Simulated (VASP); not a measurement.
# NaCl (Fm-3m) in VASP: notebook

The runs below take NaCl through single point, with PBEsol+D3(BJ).

Program: VASP 6.6.1. These are calculated values, not measurements. Logs are shortened: lines on timing, memory, paths and dates and some standing lists are left out, and cuts for length are marked.

### Step 1. The cell of the first run

Symmetry: Fm-3m, No. 225, cubic system. The conventional cell has a = 5.207 Å, b = 5.207 Å, c = 5.207 Å, α = 90.00°, β = 90.00°, γ = 90.00°. Na (site symmetry m-3m) has 6 Cl at 2.60 Å within 3.4 Å. Cl (site symmetry m-3m) has 6 Na at 2.60 Å within 3.4 Å.

### Step 2. Single point, PBEsol+D3(BJ)

INCAR reads:

```
ALGO = Normal
EDIFF = 1E-6
ENCUT = 500
GGA = PS
GGA_COMPAT = False
ISIF = 2
ISMEAR = 0
IVDW = 12
LASPH = True
LCHARG = False
LREAL = False
LWAVE = False
NBANDS = 14
NELM = 120
PREC = Accurate
SIGMA = 0.02
```

KPOINTS reads:

```
k-points
0
Gamma
  12 12 12
```

POSCAR reads:

```
NaCl
1.0
    0.0000000000      2.6034223311      2.6034223311
    2.6034223311      0.0000000000      2.6034223311
    2.6034223311      2.6034223311      0.0000000000
Na Cl
1 1
Direct
    0.0000000000      0.0000000000      0.0000000000
    0.5000000000      0.5000000000      0.5000000000
```

Potentials or basis: VASP PAW PBE potentials, release 64 (Na_pv, Cl).

Command:

```sh
$ cat potpaw_PBE.64/Na_pv/POTCAR potpaw_PBE.64/Cl/POTCAR > POTCAR
$ mpirun -np 1 vasp_std > vasp.out
```

OUTCAR:

```text
EDIFF = 1E-6
   ENCUT = 500
   GGA = PS
   ISIF = 2
   ISMEAR = 0
   IVDW = 12
   LASPH = True
   LREAL = False
   NELM = 120
   PREC = Accurate
 IVDW          = 12

 ion  position               nearest neighbor table
   1  0.000  0.000  0.000-   2 2.60   2 2.60   2 2.60   2 2.60   2 2.60   2 2.60
   2  0.500  0.500  0.500-   1 2.60   1 2.60   1 2.60   1 2.60   1 2.60   1 2.60

  LATTYP: Found a face centered cubic cell.
 ALAT       =     5.2068446622

  Lattice vectors:

 A1 = (   0.0000000000,   2.6034223311,   2.6034223311)
 A2 = (   2.6034223311,   0.0000000000,   2.6034223311)
 A3 = (   2.6034223311,   2.6034223311,   0.0000000000)

Analysis of symmetry for initial positions (statically):
=====================================================================
 Subroutine PRICEL returns:
 Original cell was already a primitive cell.

 Routine SETGRP: Setting up the symmetry group for a
 face centered cubic supercell.

 Subroutine GETGRP returns: Found 48 space group operations
 (whereof 48 operations were pure point group operations)
 out of a pool of 48 trial point group operations.

The static configuration has the point symmetry O_h .

Analysis of symmetry for dynamics (positions and initial velocities):
=====================================================================
 Subroutine PRICEL returns:
 Original cell was already a primitive cell.

 Routine SETGRP: Setting up the symmetry group for a
 face centered cubic supercell.

 Subroutine GETGRP returns: Found 48 space group operations
 (whereof 48 operations were pure point group operations)
 out of a pool of 48 trial point group operations.

The dynamic configuration has the point symmetry O_h .

 Subroutine INISYM returns: Found 48 space group operations
 (whereof 48 operations are pure point group operations),
 and found     1 'primitive' translations

----------------------------------------------------------------------------------------

                                     Primitive cell

  volume of cell :      35.2910

  direct lattice vectors                    reciprocal lattice vectors
     0.000000000  2.603422331  2.603422331    -0.192054894  0.192054894  0.192054894
     2.603422331  0.000000000  2.603422331     0.192054894 -0.192054894  0.192054894
     2.603422331  2.603422331  0.000000000     0.192054894  0.192054894 -0.192054894

  length of vectors
     3.681795169  3.681795169  3.681795169     0.332648834  0.332648834  0.332648834

  position of ions in fractional coordinates (direct lattice)
     0.000000000  0.000000000  0.000000000
     0.500000000  0.500000000  0.500000000

  ion indices of the primitive-cell ions
   primitive index   ion index
                 1           1
                 2           2

----------------------------------------------------------------------------------------

 KPOINTS: k-points

Automatic generation of k-mesh.
 Grid dimensions read from file:
 generate k-points for:   12   12   12

 Generating k-lattice:

  Cartesian coordinates                     Fractional coordinates (reciprocal lattice)
    -0.016004575  0.016004575  0.016004575     0.083333333  0.000000000  0.000000000
     0.016004575 -0.016004575  0.016004575     0.000000000  0.083333333  0.000000000
     0.016004575  0.016004575 -0.016004575     0.000000000  0.000000000  0.083333333

  Length of vectors
     0.027720736  0.027720736  0.027720736

  Shift w.r.t. Gamma in fractional coordinates (k-lattice)
     0.000000000  0.000000000  0.000000000

 Subroutine IBZKPT returns following result:
 ===========================================

 Found     72 irreducible k-points:

 Following reciprocal coordinates:
            Coordinates               Weight
  0.000000  0.000000  0.000000      1.000000
  0.083333  0.000000  0.000000      8.000000
  0.166667  0.000000  0.000000      8.000000
  0.250000  0.000000  0.000000      8.000000
  0.333333  0.000000  0.000000      8.000000
  0.416667  0.000000  0.000000      8.000000
[... 16 lines left out ...]
  0.500000  0.166667  0.000000     24.000000
 -0.416667  0.166667  0.000000     24.000000
 [... further k-points ...]
   k-points           NKPTS =     72   k-points in BZ     NKDIM =     72   number of bands    NBANDS=     14
   number of dos      NEDOS =    301   number of ions     NIONS =      2
   total plane-waves  NPLWV =  21952
   dimension x,y,z NGX =    28 NGY =   28 NGZ =   28
   dimension x,y,z NGXF=    56 NGYF=   56 NGZF=   56
   ions per type =               1   1
   NGX,Y,Z   is equivalent  to a cutoff of  12.64, 12.64, 12.64 a.u.
   NGXF,Y,Z  is equivalent  to a cutoff of  25.29, 25.29, 25.29 a.u.
 SYSTEM =  unknown system
   PREC   = accura    normal or accurate (medium, high low for compatibility)
   ISTART =      0    job   : 0-new  1-cont  2-samecut
   ICHARG =      2    charge: 1-file 2-atom 10-const
   ISPIN  =      1    spin polarized calculation?
   LNONCOLLINEAR =      F non collinear calculations
   LSORBIT =      F    spin-orbit coupling
   LASPH  =      T    aspherical Exc in radial PAW
   ENCUT  =  500.0 eV  36.75 Ry    6.06 a.u.   6.71  6.71  6.71*2*pi/ulx,y,z
   NELM   =    120;   NELMIN=  2; NELMDL= -5     # of ELM steps
   EDIFF  = 0.1E-05   stopping-criterion for ELM
   LREAL  =      F    real-space projection
   EDIFFG = 0.1E-04   stopping-criterion for IOM
   NSW    =      0    number of steps for IOM
   IBRION =     -1    ionic relax: 0-MD 1-quasi-New 2-CG
   NFREE  =      0    steps in history (QN), initial steepest desc. (CG)
   ISIF   =      2    stress and relaxation
   ISYM   =      2    0-nonsym 1-usesym 2-fastsym
   POTIM  = 0.5000    time-step for ionic-motion
   TEBEG  =    0.0;   TEEND  =   0.0 temperature during run
   PSTRESS=    0.0 pullay stress
   NELECT =      14.0000    total number of electrons
   NUPDOWN=      -1.0000    fix difference up-down
   EMIN   =  10.00;   EMAX   =-10.00  energy-range for DOS
   EFERMI =   0.00;   METHOD = LEGACY
   ISMEAR =     0;   SIGMA  =   0.02  broadening in eV -4-tet -1-fermi 0-gaus
   EFERMI_NEDOS =   21; number of points for ismear=-14 and -15
   IALGO  =     38    algorithm
   IMIX   =      4    mixing-type and parameters
     AMIX     =   0.40;   BMIX     =  1.00
     AMIX_MAG =   1.60;   BMIX_MAG =  1.00
  volume/ion in A,a.u.               =      17.65       119.08
  Fermi-wavevector in a.u.,A,eV,Ry     =   1.202900  2.273152 19.687203  1.446969
  Thomas-Fermi vector in A             =   2.338669
   LORBIT       =      0    0 simple, 1 ext, 2 COOP (PROOUT), +10 PAW based schemes
   GGA     = PS    functional components
   LHFCALC =     F    Hartree Fock is set to
   AEXX    =    0.0000 exact exchange contribution
   IVDW    =    12    specifies the selected vdW correction
   LEPSILON=     F    determine dielectric tensor
   LRPA    =     F    only Hartree local field effects (RPA)
 non-spin polarized calculation
 Gauss-broadening in eV      SIGMA  =   0.02
  energy-cutoff  :      500.00
  volume of cell :       35.29
 maximum number of plane-waves:       934
   NGX = 13   NGY = 13   NGZ = 13

 number of electron      14.0000008 magnetization

 Free energy of the ion-electron system (eV)
  ---------------------------------------------------
  ext. energy  EPLUGINS =         0.00000000
  ---------------------------------------------------
  free energy    TOTEN  =        -6.78328946 eV

  energy without entropy =       -6.78328946  energy(sigma->0) =       -6.78328946

 E-fermi :   1.0265     XC(G=0):  -9.4354

 val. band max:        0.8566285580   @ k =   0.0000   0.0000   0.0000
 cond. band min:       6.8450020563   @ k =   0.0000   0.0000   0.0000
 fundamental gap:      5.9883734984
 Fermi energy:         1.0265195746

 k-point     1 :       0.0000    0.0000    0.0000
  band No.  band energies     occupation
      1     -19.4827      2.00000
      2     -19.4827      2.00000
      3     -19.4827      2.00000
      4     -12.4858      2.00000
      5       0.8566      2.00000
      6       0.8566      2.00000
      7       0.8566      2.00000
      8       6.8450      0.00000
      9      11.9832      0.00000
     10      11.9832      0.00000
     11      11.9832      0.00000
     12      14.5586      0.00000
     13      14.5586      0.00000
     14      16.3130      0.00000

 k-point     2 :       0.0833    0.0000    0.0000
  band No.  band energies     occupation
      1     -19.4892      2.00000
      2     -19.4830      2.00000
      3     -19.4830      2.00000
      4     -12.4430      2.00000
      5       0.5966      2.00000
      6       0.8243      2.00000
      7       0.8243      2.00000
      8       7.1357      0.00000
      9      11.6935      0.00000
     10      12.1094      0.00000
     11      12.1094      0.00000
     12      14.4561      0.00000
     13      14.4561      0.00000
     14      16.9241      0.00000

 k-point     3 :       0.1667    0.0000    0.0000
  band No.  band energies     occupation
      1     -19.5069      2.00000
      2     -19.4840      2.00000
      3     -19.4840      2.00000
      4     -12.3235      2.00000
      5      -0.0272      2.00000
      6       0.7381      2.00000
      7       0.7381      2.00000
      8       7.7858      0.00000
      9      11.2676      0.00000
     10      12.3904      0.00000
     11      12.3904      0.00000
     12      14.3470      0.00000
     13      14.3470      0.00000
     14      18.0872      0.00000

 k-point     4 :       0.2500    0.0000    0.0000
  band No.  band energies     occupation
      1     -19.5306      2.00000
      2     -19.4853      2.00000
      3     -19.4853      2.00000
      4     -12.1539      2.00000
      5      -0.7536      2.00000
      6       0.6251      2.00000
      7       0.6251      2.00000
      8       8.3024      0.00000
      9      11.3267      0.00000
     10      12.5257      0.00000
     11      12.5257      0.00000
     12      14.6846      0.00000
     13      14.6846      0.00000
     14      18.2064      0.00000

 k-point     5 :       0.3333    0.0000    0.0000
  band No.  band energies     occupation
      1     -19.5539      2.00000
      2     -19.4866      2.00000
      3     -19.4866      2.00000
      4     -11.9757      2.00000
      5      -1.3952      2.00000
      6       0.5169      2.00000
      7       0.5169      2.00000
      8       8.4023      0.00000
      9      12.0586      0.00000
     10      12.4205      0.00000
     11      12.4205      0.00000
[... 276 lines left out ...]
 k-point    22 :       0.4167    0.1667    0.0000
  band No.  band energies     occupation
      1     -19.5523      2.00000
      2     -19.4947      2.00000
      3     -19.4930      2.00000
      4     -11.8719      2.00000
      5      -1.4477      2.00000
      6       0.1175      2.00000
      7       0.3125      2.00000
      8       9.0700      0.00000
      9      11.2839      0.00000
     10      11.6717      0.00000
     11      13.1548      0.00000
     12      15.8424      0.00000
     13      17.3407      0.00000
     14      19.5049      0.00000

 k-point    23 :       0.5000    0.1667    0.0000
  band No.  band energies     occupation
      1     -19.5621      2.00000
      2     -19.4979      2.00000
      3     -19.4923      2.00000
      4     -11.7780      2.00000
      5      -1.7029      2.00000
      6      -0.0380      2.00000
      7       0.2933      2.00000
      8       9.0514      0.00000
      9      11.4442      0.00000
     10      12.2417      0.00000
     11      12.9721      0.00000
     12      16.7879      0.00000
     13      18.0512      0.00000
     14      19.3417      0.00000

 k-point    24 :      -0.4167    0.1667    0.0000
  band No.  band energies     occupation
      1     -19.5636      2.00000
      2     -19.5005      2.00000
      3     -19.4904      2.00000
      4     -11.7620      2.00000
      5      -1.7333      2.00000
      6      -0.1195      2.00000
      7       0.3290      2.00000
      8       9.1168      0.00000
      9      11.4035      0.00000
     10      12.5954      0.00000
     11      12.8817      0.00000
     12      16.7758      0.00000
     13      17.3728      0.00000
     14      19.2282      0.00000

 [... further k-points ...]

------------------------ aborting loop because EDIFF is reached ----------------------------------------

 Edisp (eV)   -0.49055

 E8    (eV) :    -0.3155

  FORCE on cell =-STRESS in cart. coord.  units (eV):
  Direction    XX          YY          ZZ          XY          YZ          ZX
  --------------------------------------------------------------------------------------
  -------------------------------------------------------------------------------------
  Total       1.61192     1.61192     1.61192     0.00000     0.00000     0.00000
  in kB      73.17967    73.17967    73.17967     0.00000     0.00000     0.00000
  external pressure =       73.18 kB  Pullay stress =        0.00 kB

 VOLUME and BASIS-vectors are now :
 -----------------------------------------------------------------------------
  energy-cutoff  :      500.00
  volume of cell :       35.29
      direct lattice vectors                 reciprocal lattice vectors
     0.000000000  2.603422331  2.603422331    -0.192054894  0.192054894  0.192054894
     2.603422331  0.000000000  2.603422331     0.192054894 -0.192054894  0.192054894
     2.603422331  2.603422331  0.000000000     0.192054894  0.192054894 -0.192054894

 POSITION                                       TOTAL-FORCE (eV/Angst)
 -----------------------------------------------------------------------------------
      0.00000      0.00000      0.00000         0.000000      0.000000      0.000000
      2.60342      2.60342      2.60342        -0.000000     -0.000000     -0.000000
 -----------------------------------------------------------------------------------
    total drift:                                0.000000      0.000000      0.000000

  FREE ENERGIE OF THE ION-ELECTRON SYSTEM (eV)
  ---------------------------------------------------
  free  energy   TOTEN  =        -7.2738442852 eV

  energy  without entropy=       -7.2738442852  energy(sigma->0) =       -7.27384429
```

Wall time 22 s (1 thread of Intel Xeon (Emerald Rapids), shared host); peak memory 0.18 GiB.

What came out:

```
Free energy                : -7.2738 eV
Pressure                   : 7.3 GPa
Band gap on the k mesh     : 5.99 eV
Dispersion energy per atom : -0.245 eV
```

Caveat: the cell stands under pressure; the PAW data sets were made with another functional, which shifts forces and pressure a little. A k mesh can miss the band edges.

### Step 3. Single point, PBEsol+D3(BJ)

This run uses another cell than the first one, of 12.00 Å³/atom.

INCAR reads:

```
SYSTEM = NaCl
PREC = Accurate ; ENCUT = 500
EDIFF = 1E-6 ; ISMEAR = 0
SIGMA = 0.02 ; LREAL = .False.
LASPH = .True. ; NELM = 120
ALGO = Normal ; ISIF = 2
LWAVE = .False. ; LCHARG = .True.
GGA = PS ; IVDW = 12
LELF = .True. ; LVHAR = .True.
NBANDS = 14 ; GGA_COMPAT = .False.
```

KPOINTS reads:

```
regular mesh
0
Gamma
  12 12 12
  0 0 0
```

POSCAR reads:

```
NaCl
1.0
    0.0000000000      2.2893434014      2.2893434014
    2.2893434014      0.0000000000      2.2893434014
    2.2893434014      2.2893434014      0.0000000000
Na Cl
1 1
Direct
    0.0000000000      0.0000000000      0.0000000000
    0.5000000000      0.5000000000      0.5000000000
```

Potentials or basis: VASP PAW PBE potentials, release 64 (Na_pv, Cl).

Command:

```sh
$ cat potpaw_PBE.64/Na_pv/POTCAR potpaw_PBE.64/Cl/POTCAR > POTCAR
$ mpirun -np 1 vasp_std > vasp.out
```

Wall time 14 s (1 thread of Intel Xeon 8481C, shared host); peak memory 0.15 GiB.

It converged, with:

```
Free energy                : -5.3996 eV
Pressure                   : 61.1 GPa
Band gap on the k mesh     : 6.11 eV (least direct gap 7.64 eV)
Dispersion energy per atom : -0.364 eV
```

Levels at points of the mesh, in eV from the valence-band top:
```csv
k point,band 4,band 5,band 6,band 7,band 8,band 9,band 10,band 11
"(0.00, 0.00, 0.00)",-15.30,0.00,0.00,0.00,8.73,10.74,10.74,10.74
"(0.50, 0.00, 0.00)",-13.35,-4.92,-0.98,-0.98,7.71,11.90,11.90,16.09
"(0.50, 0.50, 0.00)",-13.54,-4.12,-1.53,-1.53,6.11,9.01,16.65,17.24
```

Caveat: the cell stands under pressure; the PAW data sets were made with another functional, which shifts forces and pressure a little. A k mesh can miss the band edges.
